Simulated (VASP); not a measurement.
# ZnSn2N2 (P-4m2) in VASP: notebook

Runs on ZnSn2N2. Level: PBE. Tasks: relaxation of the atoms.

Everything below comes from runs of VASP 6.6.1. Logs are shortened: lines on timing, memory, paths and dates and some standing lists are left out, and cuts for length are marked.

**1. The cell of the first run**

The structure is tetragonal, space group P-4m2 (No. 115). The conventional cell has a = 3.352 Å, b = 3.352 Å, c = 8.064 Å, α = 90.00°, β = 90.00°, γ = 90.00°. Within 2.8 Å of Sn (site symmetry 2mm) lie 2 N at 2.12 Å. Within 2.7 Å of Zn (site symmetry -4m2) lie 4 N at 2.05 Å. Within 2.7 Å of N (site symmetry 2mm) lie 2 Zn at 2.05 Å and 2 Sn at 2.12 Å.

**2. Relaxation of the atoms, PBE**

The input, INCAR:

```
  PREC = Accurate
  ENCUT = 520
  EDIFF = 1E-7
  ISMEAR = -1
  SIGMA = 0.05
  LREAL = False
  LASPH = True
  NELM = 100
  ALGO = Normal
  ISIF = 2
  LWAVE = False
  LCHARG = False
  GGA = PE
  IBRION = 2
  NSW = 60
  EDIFFG = -0.01
```

The input, KPOINTS:

```
regular mesh
0
Gamma
  7 7 3
```

The input, POSCAR:

```
ZnSn2N2
1.0
    3.3523260000      0.0000000000      0.0000000000
    0.0000000000      3.3523260000      0.0000000000
    0.0000000000      0.0000000000      8.0642090000
Sn Zn N
2 1 2
Direct
    0.5000000000      0.5000000000      0.3058270000
    0.5000000000      0.5000000000      0.6941730000
    0.0000000000      0.0000000000      0.0000000000
    0.0000000000      0.5000000000      0.8541900000
    0.5000000000      0.0000000000      0.1458100000
```

Potentials or basis: VASP PAW PBE potentials, release 64 (Sn_d, Zn, N).

Command:

```console
$ cat potpaw_PBE.64/Sn_d/POTCAR potpaw_PBE.64/Zn/POTCAR potpaw_PBE.64/N/POTCAR > POTCAR
$ mpirun -np 1 vasp_std > vasp.out
```

OUTCAR:

```text
PREC = Accurate
   ENCUT = 520
   EDIFF = 1E-7
   ISMEAR = -1
   LREAL = False
   LASPH = True
   NELM = 100
   ISIF = 2
   GGA = PE
   IBRION = 2
   NSW = 60
   EDIFFG = -0.01

 ion  position               nearest neighbor table
   1  0.500  0.500  0.306-   5 2.12   5 2.12   2 3.13
   2  0.500  0.500  0.694-   4 2.12   4 2.12   1 3.13
   3  0.000  0.000  0.000-   4 2.05   5 2.05   4 2.05   5 2.05
   4  0.000  0.500  0.854-   3 2.05   3 2.05   2 2.12   2 2.12
   5  0.500  0.000  0.146-   3 2.05   3 2.05   1 2.12   1 2.12

  LATTYP: Found a simple tetragonal cell.
 ALAT       =     3.3523260000
 C/A-ratio  =     2.4055563212

  Lattice vectors:

 A1 = (   3.3523260000,   0.0000000000,   0.0000000000)
 A2 = (   0.0000000000,   3.3523260000,   0.0000000000)
 A3 = (   0.0000000000,   0.0000000000,   8.0642090000)

Analysis of symmetry for initial positions (statically):
=====================================================================
 Subroutine PRICEL returns:
 Original cell was already a primitive cell.

 Routine SETGRP: Setting up the symmetry group for a
 simple tetragonal supercell.

 Subroutine GETGRP returns: Found  8 space group operations
 (whereof  8 operations were pure point group operations)
 out of a pool of 16 trial point group operations.

The static configuration has the point symmetry D_2d.

Analysis of symmetry for dynamics (positions and initial velocities):
=====================================================================
 Subroutine PRICEL returns:
 Original cell was already a primitive cell.

 Routine SETGRP: Setting up the symmetry group for a
 simple tetragonal supercell.

 Subroutine GETGRP returns: Found  8 space group operations
 (whereof  8 operations were pure point group operations)
 out of a pool of 16 trial point group operations.

The dynamic configuration has the point symmetry D_2d.

 Subroutine INISYM returns: Found  8 space group operations
 (whereof  8 operations are pure point group operations),
 and found     1 'primitive' translations

----------------------------------------------------------------------------------------

                                     Primitive cell

  volume of cell :      90.6263

  direct lattice vectors                    reciprocal lattice vectors
     3.352326000  0.000000000  0.000000000     0.298300344  0.000000000  0.000000000
     0.000000000  3.352326000  0.000000000     0.000000000  0.298300344  0.000000000
     0.000000000  0.000000000  8.064209000     0.000000000  0.000000000  0.124004723

  length of vectors
     3.352326000  3.352326000  8.064209000     0.298300344  0.298300344  0.124004723

  position of ions in fractional coordinates (direct lattice)
     0.500000000  0.500000000  0.305827000
     0.500000000  0.500000000  0.694173000
     0.000000000  0.000000000  0.000000000
     0.000000000  0.500000000  0.854190000
     0.500000000  0.000000000  0.145810000

  ion indices of the primitive-cell ions
   primitive index   ion index
                 1           1
                 2           2
                 3           3
                 4           4
                 5           5

----------------------------------------------------------------------------------------

 KPOINTS: regular mesh

Automatic generation of k-mesh.
 Grid dimensions read from file:
 generate k-points for:    7    7    3

 Generating k-lattice:

  Cartesian coordinates                     Fractional coordinates (reciprocal lattice)
     0.042614335  0.000000000  0.000000000     0.142857143  0.000000000  0.000000000
     0.000000000  0.042614335  0.000000000     0.000000000  0.142857143  0.000000000
     0.000000000  0.000000000  0.041334908     0.000000000  0.000000000  0.333333333

  Length of vectors
     0.042614335  0.042614335  0.041334908

  Shift w.r.t. Gamma in fractional coordinates (k-lattice)
     0.000000000  0.000000000  0.000000000

 Subroutine IBZKPT returns following result:
 ===========================================

 Found     20 irreducible k-points:

 Following reciprocal coordinates:
            Coordinates               Weight
  0.000000  0.000000  0.000000      1.000000
  0.142857  0.000000  0.000000      4.000000
  0.285714  0.000000  0.000000      4.000000
  0.428571  0.000000  0.000000      4.000000
  0.142857  0.142857  0.000000      4.000000
  0.285714  0.142857  0.000000      8.000000
[... 12 lines left out ...]
  0.428571  0.285714  0.333333     16.000000
  0.428571  0.428571  0.333333      8.000000
   k-points           NKPTS =     20   k-points in BZ     NKDIM =     20   number of bands    NBANDS=     30
   number of dos      NEDOS =    301   number of ions     NIONS =      5
   total plane-waves  NPLWV =  47040
   dimension x,y,z NGX =    28 NGY =   28 NGZ =   60
   dimension x,y,z NGXF=    56 NGYF=   56 NGZF=  120
   ions per type =               2   1   2
   NGX,Y,Z   is equivalent  to a cutoff of  13.89, 13.89, 12.37 a.u.
   NGXF,Y,Z  is equivalent  to a cutoff of  27.77, 27.77, 24.74 a.u.
 SYSTEM =  unknown system
   PREC   = accura    normal or accurate (medium, high low for compatibility)
   ISTART =      0    job   : 0-new  1-cont  2-samecut
   ICHARG =      2    charge: 1-file 2-atom 10-const
   ISPIN  =      1    spin polarized calculation?
   LNONCOLLINEAR =      F non collinear calculations
   LSORBIT =      F    spin-orbit coupling
   LASPH  =      T    aspherical Exc in radial PAW
   ENCUT  =  520.0 eV  38.22 Ry    6.18 a.u.   6.23  6.23 14.99*2*pi/ulx,y,z
   NELM   =    100;   NELMIN=  2; NELMDL= -5     # of ELM steps
   EDIFF  = 0.1E-06   stopping-criterion for ELM
   LREAL  =      F    real-space projection
   EDIFFG = -.1E-01   stopping-criterion for IOM
   NSW    =     60    number of steps for IOM
   IBRION =      2    ionic relax: 0-MD 1-quasi-New 2-CG
   NFREE  =      1    steps in history (QN), initial steepest desc. (CG)
   ISIF   =      2    stress and relaxation
   ISYM   =      2    0-nonsym 1-usesym 2-fastsym
   POTIM  = 0.5000    time-step for ionic-motion
   TEBEG  =    0.0;   TEEND  =   0.0 temperature during run
   PSTRESS=    0.0 pullay stress
   NELECT =      50.0000    total number of electrons
   NUPDOWN=      -1.0000    fix difference up-down
   EMIN   =  10.00;   EMAX   =-10.00  energy-range for DOS
   EFERMI =   0.00;   METHOD = LEGACY
   ISMEAR =    -1;   SIGMA  =   0.05  broadening in eV -4-tet -1-fermi 0-gaus
   EFERMI_NEDOS =   21; number of points for ismear=-14 and -15
   IALGO  =     38    algorithm
   IMIX   =      4    mixing-type and parameters
     AMIX     =   0.40;   BMIX     =  1.00
     AMIX_MAG =   1.60;   BMIX_MAG =  1.00
  volume/ion in A,a.u.               =      18.13       122.32
  Fermi-wavevector in a.u.,A,eV,Ry     =   1.342703  2.537341 24.529295  1.802852
  Thomas-Fermi vector in A             =   2.470836
   LORBIT       =      0    0 simple, 1 ext, 2 COOP (PROOUT), +10 PAW based schemes
   GGA     = PE    functional components
   LHFCALC =     F    Hartree Fock is set to
   AEXX    =    0.0000 exact exchange contribution
   IVDW    =     0    specifies the selected vdW correction
   LEPSILON=     F    determine dielectric tensor
   LRPA    =     F    only Hartree local field effects (RPA)
 conjugate gradient relaxation of ions
 non-spin polarized calculation
  energy-cutoff  :      520.00
  volume of cell :       90.63
 maximum number of plane-waves:      2454
 NGX is ok and might be reduce to    28

--------------------------------------- Ionic step        1  -------------------------------------------

 number of electron      50.0000012 magnetization

 Free energy of the ion-electron system (eV)
  ---------------------------------------------------
  ext. energy  EPLUGINS =         0.00000000
  ---------------------------------------------------
  free energy    TOTEN  =       -24.19712882 eV

  energy without entropy =      -24.18392032  energy(sigma->0) =      -24.19052457

------------------------ aborting loop because EDIFF is reached ----------------------------------------

  FORCE on cell =-STRESS in cart. coord.  units (eV):
  Direction    XX          YY          ZZ          XY          YZ          ZX
  --------------------------------------------------------------------------------------
  -------------------------------------------------------------------------------------
  Total       -0.0817533     -0.0817533     -0.1796485      0.0000000     -0.0000000      0.0000000
  in kB       -1.4453124     -1.4453124     -3.1759962      0.0000000     -0.0000000      0.0000000
  external PRESSURE =      -2.0222070 kB  Pullay stress =       0.0000000 kB

 VOLUME and BASIS-vectors are now :
 -----------------------------------------------------------------------------
  energy-cutoff  :      520.00
  volume of cell :       90.63
      direct lattice vectors                 reciprocal lattice vectors
     3.352326000  0.000000000  0.000000000     0.298300344  0.000000000  0.000000000
     0.000000000  3.352326000  0.000000000     0.000000000  0.298300344  0.000000000
     0.000000000  0.000000000  8.064209000     0.000000000  0.000000000  0.124004723
[... 118 lines left out ...]
 POSITION                                       TOTAL-FORCE (eV/Angst)
 -----------------------------------------------------------------------------------
      1.67616      1.67616      2.46364         0.000000      0.000000     -0.003472
      1.67616      1.67616      5.60056        -0.000000     -0.000000      0.003472
      3.35233      0.00000      0.00000        -0.000000     -0.000000      0.000000
      3.35233      1.67616      6.88868        -0.000000     -0.000000      0.012531
      1.67616      0.00000      1.17553        -0.000000     -0.000000     -0.012531
 -----------------------------------------------------------------------------------
    total drift:                                0.000000      0.000000     -0.000000

  FREE ENERGIE OF THE ION-ELECTRON SYSTEM (eV)
  ---------------------------------------------------
  free  energy   TOTEN  =       -24.1972447891 eV

  energy  without entropy=      -24.1841410259  energy(sigma->0) =      -24.19069291

--------------------------------------- Ionic step        5  -------------------------------------------

 number of electron      50.0000009 magnetization

 Free energy of the ion-electron system (eV)
  ---------------------------------------------------
  ext. energy  EPLUGINS =         0.00000000
  ---------------------------------------------------
  free energy    TOTEN  =       -24.19726503 eV

  energy without entropy =      -24.18418643  energy(sigma->0) =      -24.19072573

 E-fermi :   5.4583     XC(G=0): -10.2193

 val. band max:        5.4157136284   @ k =   0.2857   0.1429   0.3333
 cond. band min:       5.4635944241   @ k =   0.1429   0.1429   0.0000
 fundamental gap:      0.0478807958
 Fermi energy:         5.4582957318

 k-point     1 :       0.0000    0.0000    0.0000
  band No.  band energies     occupation
      1     -16.0478      2.00000
      2     -16.0470      2.00000
      3     -15.9034      2.00000
      4     -15.8402      2.00000
      5     -15.8402      2.00000
      6     -15.7941      2.00000
[... 671 lines left out ...]
 POSITION                                       TOTAL-FORCE (eV/Angst)
 -----------------------------------------------------------------------------------
      1.67616      1.67616      2.46300        -0.000000     -0.000000     -0.002306
      1.67616      1.67616      5.60121        -0.000000      0.000000      0.002306
      0.00000      0.00000      0.00000         0.000000     -0.000000      0.000000
      0.00000      1.67616      6.88950        -0.000000     -0.000000      0.006587
      1.67616      0.00000      1.17471        -0.000000     -0.000000     -0.006587
 -----------------------------------------------------------------------------------
    total drift:                                0.000000      0.000000     -0.000000

  FREE ENERGIE OF THE ION-ELECTRON SYSTEM (eV)
  ---------------------------------------------------
  free  energy   TOTEN  =       -24.1972650274 eV

  energy  without entropy=      -24.1841864281  energy(sigma->0) =      -24.19072573

 reached required accuracy - stopping structural energy minimisation
```

Run time: 100 s. Hardware: 1 thread of Intel Xeon 8481C, shared host; peak memory 0.24 GiB.

Results:

| Property | Result |
| --- | --- |
| Free energy | -24.1973 eV |
| Energy gained by relaxing | 0.0 meV/atom |
| Ionic steps | 5 |
| Pressure after relaxing | -0.1 GPa |
| Largest force after relaxing | 0.007 eV/Å |
| Band gap on the k mesh | zero (bands 25 and 26 overlap by 1.20 eV) |

Forces on the atoms (eV/Å):
```
Sn   0.000  0.000 -0.002
Sn   0.000  0.000  0.002
Zn   0.000  0.000  0.000
N    0.000  0.000  0.007
N    0.000  0.000 -0.007
```

Stress tensor (GPa, compression positive):
```
-0.06  0.00  0.00
 0.00 -0.06  0.00
 0.00  0.00 -0.20
```

The path:
| step | energy change (eV) | largest force (eV/Å) | pressure (GPa) |
| --- | --- | --- | --- |
| 1 | 0.0000 | 0.0394 | -0.20 |
| 2 | -0.0001 | 0.0169 | -0.14 |
| 3 | -0.0001 | 0.0181 | -0.14 |
| 4 | -0.0001 | 0.0125 | -0.12 |
| 5 | -0.0001 | 0.0066 | -0.11 |

Final structure:
```
Sn Zn N
1.0
     3.35233    0.00000    0.00000
     0.00000    3.35233    0.00000
     0.00000    0.00000    8.06421
Sn Zn N
2 1 2
Direct
  0.50000 0.50000 0.30542
  0.50000 0.50000 0.69458
  0.00000 0.00000 0.00000
  0.00000 0.50000 0.85433
  0.50000 0.00000 0.14567
```

Caveat: spin-orbit coupling is left out, which moves the levels of the heavy elements.

**3. Relaxation of the atoms, PBE**

This run uses another cell than the first one, of 17.76 Å³/atom.

The input, INCAR:

```
SYSTEM = ZnSn2N2
PREC = Accurate
ENCUT = 520
EDIFF = 1E-7
ISMEAR = -1
SIGMA = 0.05
LREAL = .False.
LASPH = .True.
NELM = 100
ALGO = Normal
ISIF = 2
LWAVE = .False.
LCHARG = .False.
GGA = PE
IBRION = 2
NSW = 60
EDIFFG = -0.01
```

The input, KPOINTS:

```
regular mesh
0
Gamma
  7 7 3
  0 0 0
```

Edit POSCAR of step 2 so:

```diff
@@ -4,3 +4,3 @@
     0.0000000000      3.3523260000      0.0000000000
-    0.0000000000      0.0000000000      8.0642090000
+    0.0000000000      0.0000000000      7.9029248200
 Sn Zn N
```

Potentials or basis: VASP PAW PBE potentials, release 64 (Sn_d, Zn, N).

Command:

```console
$ cat potpaw_PBE.64/Sn_d/POTCAR potpaw_PBE.64/Zn/POTCAR potpaw_PBE.64/N/POTCAR > POTCAR
$ mpirun -np 1 vasp_std > vasp.out
```

Wall time 4 min (1 thread of Intel Xeon (Emerald Rapids), shared host); peak memory 0.24 GiB.

It converged, with:

```
Free energy                  : -24.1856 eV
Energy gained by relaxing    : 0.5 meV/atom
Ionic steps                  : 5
Pressure after relaxing      : 1.3 GPa
Largest force after relaxing : 0.007 eV/Å
Band gap on the k mesh       : zero (bands 25 and 26 overlap by 1.35 eV)
```

Forces in eV/Å, atoms in the order of the input:
```
Sn   0.000  0.000 -0.007
Sn   0.000  0.000  0.007
Zn   0.000  0.000  0.000
N    0.000  0.000  0.006
N    0.000  0.000 -0.006
```

Stress tensor (GPa, compression positive):
```
0.84 0.00 0.00
0.00 0.84 0.00
0.00 0.00 2.17
```

Step by step:
```csv
step,energy change (eV),largest force (eV/Å),pressure (GPa)
1,0.0000,0.1960,1.77
2,-0.0019,0.0776,1.39
3,-0.0020,0.0549,1.45
4,-0.0023,0.0394,1.40
5,-0.0025,0.0075,1.29
```

Final structure:
```
Sn Zn N
1.0
     3.35233    0.00000    0.00000
     0.00000    3.35233    0.00000
     0.00000    0.00000    7.90292
Sn Zn N
2 1 2
Direct
  0.50000 0.50000 0.30781
  0.50000 0.50000 0.69219
  0.00000 0.00000 0.00000
  0.00000 0.50000 0.85354
  0.50000 0.00000 0.14646
```

Levels at points of the mesh, in eV from the Fermi level:
| k point | band 21 | band 22 | band 23 | band 24 | band 25 | band 26 | band 27 | band 28 | band 29 | band 30 |
| --- | --- | --- | --- | --- | --- | --- | --- | --- | --- | --- |
| (0.00, 0.00, 0.00) | -2.84 | -2.84 | -1.21 | -1.21 | 0.36 | 0.68 | 3.27 | 5.37 | 5.37 | 6.08 |

Caveat: spin-orbit coupling is left out, which moves the levels of the heavy elements.

**4. Relaxation of the atoms, PBE**

This run uses another cell than the first one, of 18.49 Å³/atom.

The input, INCAR:

```
SYSTEM = ZnSn2N2
  ALGO = Normal
  EDIFF = 1E-7
  EDIFFG = -0.01
  ENCUT = 520
  GGA = PE
  IBRION = 2
  ISIF = 2
  ISMEAR = -1
  LASPH = .TRUE.
  LCHARG = .FALSE.
  LREAL = .FALSE.
  LWAVE = .FALSE.
  NELM = 60
  NSW = 60
  PREC = Accurate
  SIGMA = 0.05
```

The input, KPOINTS:

```
k-points
0
G
  7 7 3
  0 0 0
```

Edit POSCAR of step 3 so:

```diff
@@ -4,3 +4,3 @@
     0.0000000000      3.3523260000      0.0000000000
-    0.0000000000      0.0000000000      7.9029248200
+    0.0000000000      0.0000000000      8.2254931800
 Sn Zn N
```

Command:

```console
$ cat potpaw_PBE.64/Sn_d/POTCAR potpaw_PBE.64/Zn/POTCAR potpaw_PBE.64/N/POTCAR > POTCAR
$ mpirun -np 1 vasp_std > vasp.out
```

Wall time 6.8 min (1 thread of Intel Xeon (Emerald Rapids), shared host); peak memory 0.24 GiB.

Results (log left out):

* Free energy: -24.1858 eV
* Energy gained by relaxing: 1.5 meV/atom
* Ionic steps: 6
* Pressure after relaxing: -1.1 GPa
* Largest force after relaxing: 0.004 eV/Å
* Band gap on the k mesh: zero (bands 25 and 26 overlap by 1.02 eV)

Forces in eV/Å, atoms in the order of the input:
```
Sn   0.000  0.000 -0.004
Sn   0.000  0.000  0.004
Zn   0.000  0.000  0.000
N    0.000  0.000 -0.004
N    0.000  0.000  0.004
```

Stress tensor (GPa, compression positive):
```
-0.65  0.00  0.00
 0.00 -0.65  0.00
 0.00  0.00 -1.88
```

Step by step:
```csv
step,energy change (eV),largest force (eV/Å),pressure (GPa)
1,0.0000,0.2867,-1.97
2,-0.0046,0.1067,-1.46
3,-0.0046,0.1098,-1.45
4,-0.0058,0.0828,-1.36
5,-0.0073,0.0241,-1.17
6,-0.0074,0.0044,-1.06
```

Final structure:
```
Sn Zn N
1.0
     3.35233    0.00000    0.00000
     0.00000    3.35233    0.00000
     0.00000    0.00000    8.22549
Sn Zn N
2 1 2
Direct
  0.50000 0.50000 0.30207
  0.50000 0.50000 0.69793
  0.00000 0.00000 0.00000
  0.00000 0.50000 0.85586
  0.50000 0.00000 0.14414
```

Levels at points of the mesh, in eV from the Fermi level:
```
           k point  band 21  band 22  band 23  band 24  band 25  band 26  band 27  band 28  band 29  band 30
(0.00, 0.00, 0.00)    -2.50    -2.50    -0.98    -0.98     0.35     0.79     3.19     5.75     5.75     6.22
```

Caveat: spin-orbit coupling is left out, which moves the levels of the heavy elements.

**5. Summary**

```csv
cell,gap on the mesh (eV),pressure (GPa),largest force (eV/Å)
"atoms relaxed from a = 3.352, b = 3.352, c = 8.064 Å, 5 atoms",none,-0.1,0.01
"atoms relaxed from a = 3.352, b = 3.352, c = 7.903 Å, 5 atoms",none,1.3,0.01
"atoms relaxed from a = 3.352, b = 3.352, c = 8.225 Å, 5 atoms",none,-1.1,-
```

Alike in all rows: task relaxation of the atoms; level PBE; potentials or basis VASP PAW PBE potentials, release 64 (Sn_d, Zn, N); no spin polarisation; k mesh 7 × 7 × 3; cutoff (eV) 520; smearing fermi-dirac 0.05 eV.

Caveats: spin-orbit coupling is left out, which moves the levels of the heavy elements.

Total energies depend on the potentials used, so only differences within one code and one set of settings carry meaning.

The gap in the log of VASP goes by the Fermi energy; the results here count the filled bands.